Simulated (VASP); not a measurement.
Write the native input for VASP 6.6.1 that does the following.

* Task: single point
* Functional: PBE
* Potentials or basis: VASP PAW PBE potentials, release 64 (Ge_d, Se, Pb_d)
* Cutoff: 520 eV
* k mesh: 2 × 2 × 2
* Occupations: fermi-dirac, width 0.069 eV
* Spin: no spin polarisation
* Dipole correction: no
* Further INCAR settings: LREAL = Auto; ALGO = Normal; EDIFF = 1e-06; NBANDS = 94

The structure of GePbSe2 lies in POSCAR:

```
GePbSe2
1.0
    8.3899613141      0.0000000000      0.0000000000
    0.0000000000      8.3899613141      0.0000000000
    0.0000000000      0.0000000000      5.9453812521
Ge Se Pb
4 8 4
Direct
    0.0079374621      0.0027221818     -0.0052491167
   -0.0204139201      0.4851559915     -0.0559935496
    0.5063494146     -0.0170063955      0.0961070410
    0.4843968700      0.4728143375      0.0225793762
    0.0203238124      0.0019501878      0.4542114097
    0.2419611872      0.2588121588      0.0356044450
    0.0039218298      0.4800051930      0.5100598046
    0.2416722705      0.7823663011      0.0281551330
    0.4933060887      0.0079353167      0.5007756229
    0.7360818207      0.2559633972      0.0344718011
    0.5151861657      0.5042067349      0.4708868753
    0.7594415232      0.7803552072     -0.0104595479
    0.2561431358      0.2470769438      0.4795349329
    0.2455367698      0.7475116708      0.5157120915
    0.7415489496      0.2513059263      0.4824228890
    0.7598547551      0.7465581503      0.4931592905
```

These files were run (other wordings do the same):

INCAR

```
SYSTEM = GePbSe2
PREC     = Accurate       ! precision mode
ENCUT    = 520            ! plane-wave cutoff, eV
EDIFF    = 1E-6           ! SCF threshold, eV
ISMEAR   = -1             ! smearing method
SIGMA    = 0.069          ! smearing width, eV
LREAL    = Auto         
LASPH    = .TRUE.         ! aspherical terms in the spheres
NELM     = 80             ! most SCF steps
ALGO     = Normal         ! electronic algorithm
ISIF     = 2              ! what is computed and relaxed
LWAVE    = .FALSE.        ! write WAVECAR
LCHARG   = .FALSE.        ! write CHGCAR
GGA      = PE             ! functional
NBANDS   = 94             ! bands
```

KPOINTS

```
regular mesh
0
G
  2 2 2
  0 0 0
```

Potentials or basis: VASP PAW PBE potentials, release 64 (Ge_d, Se, Pb_d).

The run is started by

```sh
$ cat potpaw_PBE.64/Ge_d/POTCAR potpaw_PBE.64/Se/POTCAR potpaw_PBE.64/Pb_d/POTCAR > POTCAR
$ mpirun -np 1 vasp_std > vasp.out
```

Results of the run:

The pressure is 4.4 GPa and the largest force is 1.698 eV/Å. The band gap on the k mesh is 0.43 eV.

Caveat: the k points lie up to 0.53 Å⁻¹ apart; the atoms stand as in a frame of molecular dynamics; spin-orbit coupling is left out, which moves the levels of the heavy elements; forces of over 1 eV/Å act on the atoms, so gaps and moduli don't describe the material at rest.

Run time: 9.1 min on 1 thread of Intel(R) Xeon(R) Platinum 8259CL CPU @ 2.50GHz (Skylake/Cascade Lake) (shared host), peak memory 0.56 GiB.
